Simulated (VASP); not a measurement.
Write the native input for VASP 6.6.1 that does the following.

- Task: single point
- Functional: PBE
- Potentials or basis: VASP PAW PBE potentials, release 64 (W_sv)
- Cutoff: 500 eV
- k mesh: 30 × 30 × 30
- Occupations: gaussian, width 0.1 eV
- Spin: no spin polarisation
- Dipole correction: no
- Further INCAR settings: ALGO = Normal; EDIFF = 1e-06; NBANDS = 13

The structure of W lies in POSCAR:

```
W
1.0
   -1.5823450000      1.5823450000      1.5823450000
    1.5823450000     -1.5823450000      1.5823450000
    1.5823450000      1.5823450000     -1.5823450000
W
1
Direct
    0.0000000000      0.0000000000      0.0000000000
```

One way to write it, as run:

INCAR

```
SYSTEM = W
  PREC = Accurate
  ENCUT = 500
  EDIFF = 1E-6
  ISMEAR = 0
  SIGMA = 0.1
  LREAL = .False.
  LASPH = .True.
  NELM = 120
  ALGO = Normal
  ISIF = 2
  LWAVE = .False.
  LCHARG = .False.
  GGA = PE
  NBANDS = 13
  GGA_COMPAT = .False.
```

KPOINTS

```
Automatic mesh
0
Gamma
  30 30 30
  0 0 0
```

Potentials or basis: VASP PAW PBE potentials, release 64 (W_sv).

Launch:

```console
$ cat potpaw_PBE.64/W_sv/POTCAR > POTCAR
$ mpirun -np 1 vasp_std > vasp.out
```

It gave:

```
Pressure               : 6.2 GPa
Band gap on the k mesh : zero (bands 7 and 8 overlap by 6.40 eV)
```

Caveat: the cell stands under pressure; spin-orbit coupling is left out, which moves the levels of the heavy elements.

Wall time 88 s on 1 thread of Intel Xeon 8481C, on a shared host, peak memory 0.24 GiB.
